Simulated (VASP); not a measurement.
Wanted: the native input for a VASP 6.6.1 run.

```yaml
Task: relaxation of cell and atoms
Functional: LDA
Potentials_or_basis: VASP PAW LDA potentials, release 64 (Ru_pv)
Cutoff: 600 eV
k_mesh: 10 × 10 × 14
Occupations: fermi-dirac, width 0.1 eV
Spin: no spin polarisation
Target_pressure: 510 GPa
Dipole_correction: no
Further_INCAR_settings: ALGO = Normal; EDIFF = 1e-06; IBRION = 2; EDIFFG = -0.005; NSW = 60; ISIF = 3
```

The structure of Ru lies in POSCAR:

```
Ru
1.0
    3.5782880406      0.0000000000      0.0000000000
   -1.7891440203      3.0988883453      0.0000000000
    0.0000000000      0.0000000000      2.2185385852
Ru
3
Direct
    0.0000000000      0.0000000000      0.0000000000
    0.3333333333      0.6666666667      0.5000000000
    0.6666666667      0.3333333333      0.5000000000
```

This isn't the form of Ru at room conditions, which is hcp.

These files were run (other wordings do the same):

INCAR

```
SYSTEM = Ru
PREC = Accurate
ENCUT = 600
EDIFF = 1E-6
ISMEAR = -1
SIGMA = 0.1
LREAL = .FALSE.
LASPH = .TRUE.
NELM = 60
ALGO = Normal
ISIF = 3
LWAVE = .FALSE.
LCHARG = .FALSE.
IBRION = 2
NSW = 60
EDIFFG = -0.005
PSTRESS = 5100.0
```

KPOINTS

```
regular mesh
0
G
  10 10 14
  0 0 0
```

Potentials or basis: VASP PAW LDA potentials, release 64 (Ru_pv).

The run is started by

```console
$ cat potpaw_LDA.64/Ru_pv/POTCAR > POTCAR
$ mpirun -np 1 vasp_std > vasp.out
```

Results of the run:

```json
{"Relaxed volume": "8.26 Å³/atom", "Relaxed cell": "a = 3.605 Å, b = 3.605 Å, c = 2.203 Å, α = 90.00°, β = 90.00°, γ = 120.00°", "Space group after relaxing (to 0.1 Å)": "P6/mmm (No. 191)", "Energy change on relaxing (the run minimises the enthalpy)": "-216.6 meV/atom", "Ionic steps": "11", "Pressure after relaxing": "510.0 GPa", "Band gap on the k mesh": "zero (bands 21 and 22 overlap by 5.16 eV)"}
```

Caveat: the cell is relaxed towards a set pressure, so the run minimises the enthalpy, not the energy.

Run time: 3.9 min on 1 thread of AMD EPYC 9R45 96-Core Processor (Zen 5), with other jobs on the host, peak memory 0.16 GiB.
